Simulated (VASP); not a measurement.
# MoS2 in VASP: single point with PBEsol

Aim: the single point of MoS2 with PBEsol.

All numbers are computed with VASP 6.6.1; they aren't measurements. Logs are shortened: lines on timing, memory, paths and dates and some standing lists are left out, and cuts for length are marked.

### Step 1. The cell of the first run

The cell holds a sheet with vacuum, 3 atoms: a = 3.117 Å, b = 3.117 Å, c = 19.128 Å, α = 90.00°, β = 90.00°, γ = 120.00°.

### Step 2. Single point, PBEsol

INCAR reads:

```
SYSTEM = MoS2
PREC = Accurate
ENCUT = 400
EDIFF = 1E-6
ISMEAR = 0
SIGMA = 0.03
LREAL = .FALSE.
LASPH = .TRUE.
NELM = 120
ALGO = Normal
ISIF = 2
LWAVE = .FALSE.
LCHARG = .TRUE.
LDIPOL = .TRUE.
IDIPOL = 3
DIPOL = 0.5 0.5 0.500
GGA = PS
LELF = .TRUE.
LVHAR = .TRUE.
LVACPOTAV = .TRUE.
NBANDS = 20
GGA_COMPAT = .FALSE.
NELMDL = -8
```

KPOINTS reads:

```
regular mesh
0
G
  12 12 1
  0 0 0
```

POSCAR reads:

```
MoS2
1.0
    3.1168845980      0.0000000000      0.0000000000
   -1.5584422990      2.6993012426      0.0000000000
    0.0000000000      0.0000000000     19.1282978127
S Mo
2 1
Direct
    0.6666666667      0.3333333333      0.4182285365
    0.6666666667      0.3333333333      0.5817714635
    0.3333333333      0.6666666667      0.5000000000
```

Potentials or basis: VASP PAW PBE potentials, release 64 (S, Mo_sv).

Run with:

```console
cat potpaw_PBE.64/S/POTCAR potpaw_PBE.64/Mo_sv/POTCAR > POTCAR
mpirun -np 1 vasp_std > vasp.out
```

OUTCAR:

```text
SYSTEM = MoS2
   PREC = Accurate
   ENCUT = 400
   EDIFF = 1E-6
   ISMEAR = 0
   LREAL = .FALSE.
   LASPH = .TRUE.
   NELM = 120
   ISIF = 2
   GGA = PS
   NELMDL = -8

 ion  position               nearest neighbor table
   1  0.667  0.333  0.418-   3 2.38   3 2.38   3 2.38
   2  0.667  0.333  0.582-   3 2.38   3 2.38   3 2.38
   3  0.333  0.667  0.500-   1 2.38   2 2.38   1 2.38   2 2.38   1 2.38   2 2.38

  LATTYP: Found a hexagonal cell.
 ALAT       =     3.1168845980
 C/A-ratio  =     6.1369926320

  Lattice vectors:

 A1 = (   3.1168845980,   0.0000000000,   0.0000000000)
 A2 = (  -1.5584422990,   2.6993012426,   0.0000000000)
 A3 = (   0.0000000000,   0.0000000000,  19.1282978127)

Analysis of symmetry for initial positions (statically):
=====================================================================
 Subroutine PRICEL returns:
 Original cell was already a primitive cell.

 Routine SETGRP: Setting up the symmetry group for a
 hexagonal supercell.

 Subroutine GETGRP returns: Found 12 space group operations
 (whereof 12 operations were pure point group operations)
 out of a pool of 24 trial point group operations.

The static configuration has the point symmetry D_3h.

Analysis of symmetry for dynamics (positions and initial velocities):
=====================================================================
 Subroutine PRICEL returns:
 Original cell was already a primitive cell.

 Routine SETGRP: Setting up the symmetry group for a
 hexagonal supercell.

 Subroutine GETGRP returns: Found 12 space group operations
 (whereof 12 operations were pure point group operations)
 out of a pool of 24 trial point group operations.

The dynamic configuration has the point symmetry D_3h.

 Subroutine INISYM returns: Found 12 space group operations
 (whereof 12 operations are pure point group operations),
 and found     1 'primitive' translations

----------------------------------------------------------------------------------------

                                     Primitive cell

  volume of cell :     160.9342

  direct lattice vectors                    reciprocal lattice vectors
     3.116884598  0.000000000  0.000000000     0.320833181  0.185233123  0.000000000
    -1.558442299  2.699301243  0.000000000     0.000000000  0.370466247  0.000000000
     0.000000000  0.000000000 19.128297813     0.000000000  0.000000000  0.052278567

  length of vectors
     3.116884598  3.116884598 19.128297813     0.370466247  0.370466247  0.052278567

  position of ions in fractional coordinates (direct lattice)
     0.666666667  0.333333333  0.418228537
     0.666666667  0.333333333  0.581771463
     0.333333333  0.666666667  0.500000000

  ion indices of the primitive-cell ions
   primitive index   ion index
                 1           1
                 2           2
                 3           3

----------------------------------------------------------------------------------------

 KPOINTS: regular mesh

Automatic generation of k-mesh.
 Grid dimensions read from file:
 generate k-points for:   12   12    1

 Generating k-lattice:

  Cartesian coordinates                     Fractional coordinates (reciprocal lattice)
     0.026736098  0.015436094  0.000000000     0.083333333  0.000000000  0.000000000
     0.000000000  0.030872187  0.000000000     0.000000000  0.083333333  0.000000000
     0.000000000  0.000000000  0.052278567     0.000000000  0.000000000  1.000000000

  Length of vectors
     0.030872187  0.030872187  0.052278567

  Shift w.r.t. Gamma in fractional coordinates (k-lattice)
     0.000000000  0.000000000  0.000000000

 Subroutine IBZKPT returns following result:
 ===========================================

 Found     19 irreducible k-points:

 Following reciprocal coordinates:
            Coordinates               Weight
  0.000000  0.000000  0.000000      1.000000
  0.083333  0.000000  0.000000      6.000000
  0.166667  0.000000  0.000000      6.000000
  0.250000  0.000000  0.000000      6.000000
  0.333333  0.000000  0.000000      6.000000
  0.416667 -0.000000  0.000000      6.000000
[... 11 lines left out ...]
  0.333333  0.250000  0.000000     12.000000
  0.333333  0.333333  0.000000      2.000000
   k-points           NKPTS =     19   k-points in BZ     NKDIM =     19   number of bands    NBANDS=     20
   number of dos      NEDOS =    301   number of ions     NIONS =      3
   total plane-waves  NPLWV =  50400
   dimension x,y,z NGX =    20 NGY =   20 NGZ =  126
   dimension x,y,z NGXF=    40 NGYF=   40 NGZF=  252
   ions per type =               2   1
   NGX,Y,Z   is equivalent  to a cutoff of  10.67, 10.67, 10.95 a.u.
   NGXF,Y,Z  is equivalent  to a cutoff of  21.33, 21.33, 21.90 a.u.
 SYSTEM =  MoS2
   PREC   = accura    normal or accurate (medium, high low for compatibility)
   ISTART =      0    job   : 0-new  1-cont  2-samecut
   ICHARG =      2    charge: 1-file 2-atom 10-const
   ISPIN  =      1    spin polarized calculation?
   LNONCOLLINEAR =      F non collinear calculations
   LSORBIT =      F    spin-orbit coupling
   LASPH  =      T    aspherical Exc in radial PAW
   ENCUT  =  400.0 eV  29.40 Ry    5.42 a.u.   5.08  5.08 31.19*2*pi/ulx,y,z
   NELM   =    120;   NELMIN=  2; NELMDL= -8     # of ELM steps
   EDIFF  = 0.1E-05   stopping-criterion for ELM
   LREAL  =      F    real-space projection
   EDIFFG = 0.1E-04   stopping-criterion for IOM
   NSW    =      0    number of steps for IOM
   IBRION =     -1    ionic relax: 0-MD 1-quasi-New 2-CG
   NFREE  =      0    steps in history (QN), initial steepest desc. (CG)
   ISIF   =      2    stress and relaxation
   ISYM   =      2    0-nonsym 1-usesym 2-fastsym
   POTIM  = 0.5000    time-step for ionic-motion
   TEBEG  =    0.0;   TEEND  =   0.0 temperature during run
   PSTRESS=    0.0 pullay stress
   NELECT =      26.0000    total number of electrons
   NUPDOWN=      -1.0000    fix difference up-down
   EMIN   =  10.00;   EMAX   =-10.00  energy-range for DOS
   EFERMI =   0.00;   METHOD = LEGACY
   ISMEAR =     0;   SIGMA  =   0.03  broadening in eV -4-tet -1-fermi 0-gaus
   EFERMI_NEDOS =   21; number of points for ismear=-14 and -15
   IALGO  =     38    algorithm
   IMIX   =      4    mixing-type and parameters
     AMIX     =   0.40;   BMIX     =  1.00
     AMIX_MAG =   1.60;   BMIX_MAG =  1.00
  volume/ion in A,a.u.               =      53.64       362.01
  Fermi-wavevector in a.u.,A,eV,Ry     =   0.891627  1.684930 10.816611  0.794998
  Thomas-Fermi vector in A             =   2.013471
   LORBIT       =      0    0 simple, 1 ext, 2 COOP (PROOUT), +10 PAW based schemes
   GGA     = PS    functional components
   LHFCALC =     F    Hartree Fock is set to
   AEXX    =    0.0000 exact exchange contribution
   IVDW    =     0    specifies the selected vdW correction
   LEPSILON=     F    determine dielectric tensor
   LRPA    =     F    only Hartree local field effects (RPA)
 non-spin polarized calculation
 Gauss-broadening in eV      SIGMA  =   0.03
  energy-cutoff  :      400.00
  volume of cell :      160.93
 maximum number of plane-waves:      2943
   NGX = 11   NGY = 11   NGZ = 63

 dipolmoment           0.000000      0.000000      0.000000 electrons x Angstroem

 number of electron      26.0000001 magnetization

 dipolmoment           0.000000      0.000000     -0.000000 electrons x Angstroem

 Free energy of the ion-electron system (eV)
  ---------------------------------------------------
  ext. energy  EPLUGINS =         0.00000000
  ---------------------------------------------------
  free energy    TOTEN  =       -23.41717641 eV

  energy without entropy =      -23.41717641  energy(sigma->0) =      -23.41717641

 E-fermi :  -1.3642     XC(G=0):  -4.0808

 val. band max:       -1.6977389361   @ k =   0.3333   0.3333   0.0000
 cond. band min:       0.2030628170   @ k =   0.3333   0.3333   0.0000
 fundamental gap:      1.9008017531
 Fermi energy:        -1.3642346051

 k-point     1 :       0.0000    0.0000    0.0000
  band No.  band energies     occupation
      1     -62.3764      2.00000
      2     -36.6098      2.00000
      3     -36.3134      2.00000
      4     -36.3134      2.00000
      5     -16.0033      2.00000
      6     -14.6456      2.00000
[... 12 lines left out ...]
     19       3.9797      0.00000
     20       4.6423      0.00000

 k-point     2 :       0.0833    0.0000    0.0000
  band No.  band energies     occupation
      1     -62.3730      2.00000
      2     -36.6036      2.00000
      3     -36.3456      2.00000
      4     -36.3207      2.00000
      5     -15.8900      2.00000
      6     -14.5985      2.00000
[... 12 lines left out ...]
     19       4.1214      0.00000
     20       4.8870      0.00000

 k-point     3 :       0.1667    0.0000    0.0000
  band No.  band energies     occupation
      1     -62.3639      2.00000
      2     -36.5862      2.00000
      3     -36.4331      2.00000
      4     -36.3406      2.00000
      5     -15.5671      2.00000
      6     -14.4645      2.00000
[... 12 lines left out ...]
     19       4.5338      0.00000
     20       5.3295      0.00000

 k-point     4 :       0.2500    0.0000    0.0000
  band No.  band energies     occupation
      1     -62.3513      2.00000
      2     -36.5621      2.00000
      3     -36.5509      2.00000
      4     -36.3674      2.00000
      5     -15.0864      2.00000
      6     -14.2666      2.00000
[... 12 lines left out ...]
     19       5.1693      0.00000
     20       5.9476      0.00000

 k-point     5 :       0.3333    0.0000    0.0000
  band No.  band energies     occupation
      1     -62.3387      2.00000
      2     -36.6664      2.00000
      3     -36.5380      2.00000
      4     -36.3942      2.00000
      5     -14.5408      2.00000
      6     -14.0476      2.00000
[... 12 lines left out ...]
     19       5.8219      0.00000
     20       6.3091      0.00000

 k-point     6 :       0.4167   -0.0000    0.0000
  band No.  band energies     occupation
      1     -62.3295      2.00000
      2     -36.7497      2.00000
      3     -36.5203      2.00000
      4     -36.4137      2.00000
      5     -14.0789      2.00000
      6     -13.8699      2.00000
[... 12 lines left out ...]
     19       6.0608      0.00000
     20       6.3574      0.00000

 k-point     7 :       0.5000    0.0000    0.0000
  band No.  band energies     occupation
      1     -62.3261      2.00000
      2     -36.7800      2.00000
      3     -36.5137      2.00000
      4     -36.4209      2.00000
      5     -13.8908      2.00000
      6     -13.8004      2.00000
[... 12 lines left out ...]
     19       6.1826      0.00000
     20       6.6732      0.00000
[... 162 lines left out ...]
 k-point    15 :       0.3333    0.1667    0.0000
  band No.  band energies     occupation
      1     -62.3261      2.00000
      2     -36.7219      2.00000
      3     -36.5139      2.00000
      4     -36.4820      2.00000
      5     -13.9166      2.00000
      6     -13.7793      2.00000
[... 12 lines left out ...]
     19       7.0331      0.00000
     20       7.0569      0.00000

 k-point    16 :       0.4167    0.1667    0.0000
  band No.  band energies     occupation
      1     -62.3232      2.00000
      2     -36.7419      2.00000
      3     -36.5081      2.00000
      4     -36.4946      2.00000
      5     -13.7515      2.00000
      6     -13.7121      2.00000
[... 12 lines left out ...]
     19       7.5739      0.00000
     20       7.5839      0.00000

 k-point    17 :       0.2500    0.2500    0.0000
  band No.  band energies     occupation
      1     -62.3261      2.00000
      2     -36.6943      2.00000
      3     -36.5138      2.00000
      4     -36.5106      2.00000
      5     -13.9250      2.00000
      6     -13.7722      2.00000
[... 12 lines left out ...]
     19       6.7934      0.00000
     20       7.0772      0.00000

 k-point    18 :       0.3333    0.2500    0.0000
  band No.  band energies     occupation
      1     -62.3215      2.00000
      2     -36.7000      2.00000
      3     -36.5572      2.00000
      4     -36.5050      2.00000
      5     -13.6711      2.00000
      6     -13.6577      2.00000
[... 12 lines left out ...]
     19       6.6256      0.00000
     20       7.6949      0.00000

 k-point    19 :       0.3333    0.3333    0.0000
  band No.  band energies     occupation
      1     -62.3198      2.00000
      2     -36.6647      2.00000
      3     -36.6122      2.00000
      4     -36.5018      2.00000
      5     -13.6090      2.00000
      6     -13.5794      2.00000
[... 12 lines left out ...]
     19       5.9194      0.00000
     20       7.9850      0.00000

------------------------ aborting loop because EDIFF is reached ----------------------------------------

  FORCE on cell =-STRESS in cart. coord.  units (eV):
  Direction    XX          YY          ZZ          XY          YZ          ZX
  --------------------------------------------------------------------------------------
  -------------------------------------------------------------------------------------
  Total        0.6814033      0.6814033      0.0536464      0.0000000      0.0000000      0.0000000
  in kB        6.7836965      6.7836965      0.5340755      0.0000000      0.0000000      0.0000000
  external PRESSURE =       4.7004895 kB  Pullay stress =       0.0000000 kB

 VOLUME and BASIS-vectors are now :
 -----------------------------------------------------------------------------
  energy-cutoff  :      400.00
  volume of cell :      160.93
      direct lattice vectors                 reciprocal lattice vectors
     3.116884598  0.000000000  0.000000000     0.320833181  0.185233123  0.000000000
    -1.558442299  2.699301243  0.000000000     0.000000000  0.370466247  0.000000000
     0.000000000  0.000000000 19.128297813     0.000000000  0.000000000  0.052278567

 POSITION                                       TOTAL-FORCE (eV/Angst)
 -----------------------------------------------------------------------------------
      1.55844      0.89977      8.00000         0.000000     -0.000000     -0.053924
      1.55844      0.89977     11.12830         0.000000      0.000000      0.053924
     -0.00000      1.79953      9.56415        -0.000000      0.000000      0.000000
 -----------------------------------------------------------------------------------
    total drift:                                0.000001     -0.000000     -0.000000

  FREE ENERGIE OF THE ION-ELECTRON SYSTEM (eV)
  ---------------------------------------------------
  free  energy   TOTEN  =       -23.4171764054 eV

  energy  without entropy=      -23.4171764054  energy(sigma->0) =      -23.41717641

 vacuum level on the upper side and lower side of the slab         4.210         4.210
```

Wall time 65 s (1 thread of Intel Xeon (Emerald Rapids), shared host); peak memory 0.22 GiB.

Results:

```yaml
Free_energy: -23.4172 eV
Largest_force: 0.054 eV/Å
Band_gap_on_the_k_mesh: 1.90 eV
```

Forces in eV/Å, atoms in the order of the input:
```
S    0.000  0.000 -0.054
S    0.000  0.000  0.054
Mo   0.000  0.000  0.000
```

Levels at points of the mesh, in eV from the valence-band top:
```csv
k point,band 10,band 11,band 12,band 13,band 14,band 15,band 16,band 17
"(0.00, 0.00, 0.00)",-1.95,-1.42,-1.42,-0.17,2.95,2.95,3.21,3.21
"(0.50, 0.00, 0.00)",-3.20,-2.01,-0.83,-0.68,2.50,2.98,3.98,4.53
```

Caveat: the PAW data sets were made with another functional, which shifts forces and pressure a little.
